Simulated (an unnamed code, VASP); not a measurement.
**Cu3H in VASP and in the unnamed code**

```
Cu H
1.0
     3.70482    0.00000    0.00000
    -1.85241    3.20847    0.00000
     0.00000    0.00000    3.91005
Cu H
3 1
Direct
  0.00000 0.00000 0.50000
  0.33333 0.66667 0.00000
  0.66667 0.33333 0.00000
  0.00000 0.00000 0.00000
```

Alike in both runs: task relaxation of cell and atoms; functional PBE; k mesh 6 × 6 × 4; occupations gaussian, width 0.1 eV; no spin polarisation.

|  | VASP | unnamed code |
| --- | --- | --- |
| version | VASP 6.6.1 | unnamed code |
| potentials or method | VASP PAW PBE potentials, release 64 (Cu, H) | scalar-relativistic, plane waves, PAW |
| plane-wave cutoff (eV) | 600 | 420 |
| valence electrons in the cell | 34 | 58 |

```csv
,VASP,unnamed code,unnamed code less VASP
"gap on the k mesh at the Fermi level, each at its own relaxed structure (eV)",none,none,-
relaxed volume (Å³/atom),10.88,10.83,-0.056
relaxed length of the cell vector where the two differ most in proportion (Å),2.962,2.954,-0.0080
```

A gap of «none» marks a metal or a gap that the smearing closes. VASP's potentials hold 34 valence electrons a cell and the unnamed code's 58, so a difference there can come from the potentials and not from the codes.

The k mesh is coarse, so the values compare programs but aren't converged.

How long it took:

|  | VASP | unnamed code |
| --- | --- | --- |
| wall time | not given | 28 s |
| run on | 1 core | 1 thread |
| processor | Intel Xeon 8481C | Arm Neoverse V1 |
| launch command | `mpirun -np 1 vasp_std > vasp.out` | `dft run input.yaml --threads 1 --pin off --max-ram 2560MiB --backend cpu --events-out ev --progress --plain --runs-dir out` |

Each time is that of a single run on a shared host, so it is rough. The unnamed code's time covers its whole relaxation, of 11 steps. The unnamed code was a development build.
